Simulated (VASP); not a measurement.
Input of a VASP 6.6.1 run:

The input INCAR:

```
SYSTEM = Y2GeS
ALGO = Normal ; EDIFF = 1E-7
ENCUT = 520 ; GGA = PE
ISIF = 2 ; ISMEAR = 0
LASPH = .TRUE. ; LCHARG = .FALSE.
LREAL = .FALSE. ; LWAVE = .FALSE.
NBANDS = 52 ; NELM = 100
PREC = Accurate ; SIGMA = 0.2
```

Contents of KPOINTS:

```
k-points
0
G
  6 4 4
  0 0 0
```

Contents of POSCAR:

```
Y2GeS
1.0
    3.9653326847      0.0000000000      0.0000000000
    0.0000000000      6.8681576788      0.0000000000
    0.0000000000      0.0000000000      7.0084325123
Y Ge S
4 2 2
Direct
    0.0000000000      0.3333333333      0.2445076937
    0.5000000000      0.8333333333      0.2445076937
    0.5000000000      0.1666666667      0.7554923063
    0.0000000000      0.6666666667      0.7554923063
    1.0000000000      0.0000000000      0.0000000000
    0.5000000000      0.5000000000      1.0000000000
    1.0000000000      0.0000000000      0.5000000000
    0.5000000000      0.5000000000      0.5000000000
```

Potentials or basis: VASP PAW PBE potentials, release 64 (Y_sv, Ge_d, S).

Run with:

```console
$ cat potpaw_PBE.64/Y_sv/POTCAR potpaw_PBE.64/Ge_d/POTCAR potpaw_PBE.64/S/POTCAR > POTCAR
$ mpirun -np 1 vasp_std > vasp.out
```

(1) What does it give for the band gap on the k mesh?

(2) What does it give for the largest force?

(3) What does it give for the pressure?

Results:

(1) zero (bands 42 and 43 overlap by 0.26 eV).

(2) 0.046 eV/Å.

(3) 0.0 GPa.

The PBE single point behind this (8 atoms in its input) took 9.9 min of wall time on one MPI rank of Intel Xeon Platinum 8259CL (Skylake/Cascade Lake). The host was shared with other jobs, which can slow a run.
